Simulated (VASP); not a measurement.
A run of VASP 6.6.1 is set up as follows.

The input INCAR:

```
SYSTEM = As
PREC = Accurate
ENCUT = 400
EDIFF = 1E-6
ISMEAR = 0
SIGMA = 0.04
LREAL = .FALSE.
LASPH = .TRUE.
NELM = 120
ALGO = Normal
ISIF = 2
LWAVE = .FALSE.
LCHARG = .FALSE.
LDIPOL = .TRUE.
IDIPOL = 3
DIPOL = 0.5 0.5 0.639
GGA = PS
IVDW = 13
NBANDS = 12
GGA_COMPAT = .FALSE.
NELMDL = -8
```

KPOINTS

```
regular mesh
0
G
  12 12 1
  0 0 0
```

Contents of POSCAR:

```
As
1.0
    3.4939529630      0.0000000000      0.0000000000
   -1.7469764815      3.0258520256      0.0000000000
    0.0000000000      0.0000000000     23.2200000000
As
2
Direct
    0.3333333333      0.6666666667      0.6090011230
    0.0000000000      0.0000000000      0.6693188301
```

Potentials or basis: VASP PAW PBE potentials, release 64 (As).

Run with:

```sh
$ cat potpaw_PBE.64/As/POTCAR > POTCAR
$ mpirun -np 1 vasp_std > vasp.out
```

(1) What does it give for the largest force?

(2) Predict the band gap on the k mesh.

Answers

(1) 0.152 eV/Å.

(2) 1.33 eV (least direct gap 2.22 eV).

Caveat: the PAW data sets were made with another functional, which shifts forces and pressure a little.

The PBEsol+D4 single point behind this (2 atoms in its input) took 78 s of wall time on one MPI rank of Intel Xeon 8481C. The host was shared with other jobs.
